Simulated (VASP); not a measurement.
Wanted: the native input for a VASP 6.6.1 run.

```
Task                   : single point
Functional             : PBE
Dispersion             : D3(BJ)
Potentials or basis    : VASP PAW PBE potentials, release 64 (Si, O)
Cutoff                 : 640 eV
k mesh                 : 7 × 7 × 1
Occupations            : gaussian, width 0.05 eV
Spin                   : collinear spin, ferromagnetic start
Starting moments       : [0.0, 0.0, 0.0, 0.0, 2.0] μB
Dipole correction      : yes
Second try             : not_converged
Further INCAR settings : ALGO = Normal; EDIFF = 1e-06; NBANDS = 23; AMIX = 0.1; BMIX = 0.0001; NELMDL = -8
```

The structure of Si4O lies in POSCAR:

```
Si4O
1.0
    3.8333442603      0.0000000000      0.0000000000
    0.0000000000      3.8333442603      0.0000000000
    0.0000000000      0.0000000000     21.2034818054
Si O
4 1
Direct
    0.0000000000      0.5000000000      0.1886482624
    0.0000000000      0.0000000000      0.2525666261
    0.5000000000      0.0000000000      0.3191936744
    0.5000000000      0.5000000000      0.3821769405
    0.8750000000      1.0000000000      0.5000821046
```

One way to write it, as run:

INCAR

```
SYSTEM = Si4O
PREC = Accurate ; ENCUT = 640
EDIFF = 1E-6 ; ISMEAR = 0
SIGMA = 0.05 ; LREAL = .False.
LASPH = .True. ; NELM = 300
ALGO = Normal ; ISIF = 2
LWAVE = .False. ; LCHARG = .False.
ISPIN = 2 ; MAGMOM = 0 0 0 0 2
LORBIT = 11 ; LDIPOL = .True.
IDIPOL = 3 ; DIPOL = 0.5 0.5 0.329
GGA = PE ; IVDW = 12
NBANDS = 23 ; GGA_COMPAT = .False.
NELMDL = -8 ; AMIX = 0.1
BMIX = 1E-4 ; AMIX_MAG = 0.4
BMIX_MAG = 1E-4 ; KPAR = 4
```

KPOINTS

```
regular mesh
0
Gamma
  7 7 1
  0 0 0
```

Potentials or basis: VASP PAW PBE potentials, release 64 (Si, O).

Run with:

```sh
$ cat potpaw_PBE.64/Si/POTCAR potpaw_PBE.64/O/POTCAR > POTCAR
$ mpirun -np 4 vasp_std > vasp.out
```

It gave:

```
Largest force                                         : 0.587 eV/Å
Net moment                                            : 2.13 μB per cell
Site moments                                          : Si +0.02, +0.01, +0.09 (each value once); O +1.44 μB
Valence electrons inside the program's atomic spheres : Si 1.58, 1.67, 1.56 (each value once); O 4.57
Dispersion energy per atom                            : -0.198 eV
```

Wall time 5.4 min on 4 MPI ranks on Intel(R) Xeon(R) Platinum 8488C (Sapphire Rapids), with other jobs on the host, peak memory 0.78 GiB a rank.
